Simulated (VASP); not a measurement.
InP:

```
In P
1.0
     0.01585    2.95487    2.95487
     2.95487    0.01585    2.95487
     2.95487    2.95487    0.01585
In P
1 1
Direct
  0.00049 0.00049 0.00049
  0.24951 0.24951 0.24951
```

This cell differs from its parent crystal: epitaxial 111 strain -0.5%.

Base run:

```yaml
Program: VASP 6.6.1
Functional: r2SCAN
Potentials_or_basis: VASP PAW PBE potentials, release 64 (In_d, P)
Cutoff: 520 eV
k_mesh: 8 × 8 × 8
Occupations: gaussian, width 0.01 eV
Spin: no spin polarisation
```

Its results: band gap on the k mesh 1.05 eV, direct; pressure 0.3 GPa; largest force 0.007 eV/Å.

Q: The run is repeated on the same cell with these changes: functional from r2SCAN to PBE; cutoff from 520 eV to 500 eV; k mesh from 8 × 8 × 8 to 4 × 4 × 4. What comes out?

A: Band gap on the k mesh 0.59 eV, direct; pressure 2.3 GPa; largest force 0.007 eV/Å.

Several settings changed at once, so the effect can't be laid on one alone.

Caveats: some runs use coarse meshes; spin-orbit coupling is left out, which moves the levels of the heavy elements; the PAW data sets were made with another functional, which shifts forces and pressure a little (some runs).

Wall time of the runs with 2 atoms in the input: PBE single point, 18 s on one MPI rank of AMD EPYC 7R13 (Zen 3); r2SCAN single point, 49 s on one MPI rank of Intel Xeon 6975P-C (Granite Rapids). Launch command: `mpirun -np 1 vasp_std > vasp.out`. This isn't a like-for-like benchmark. The hosts were shared with other jobs.
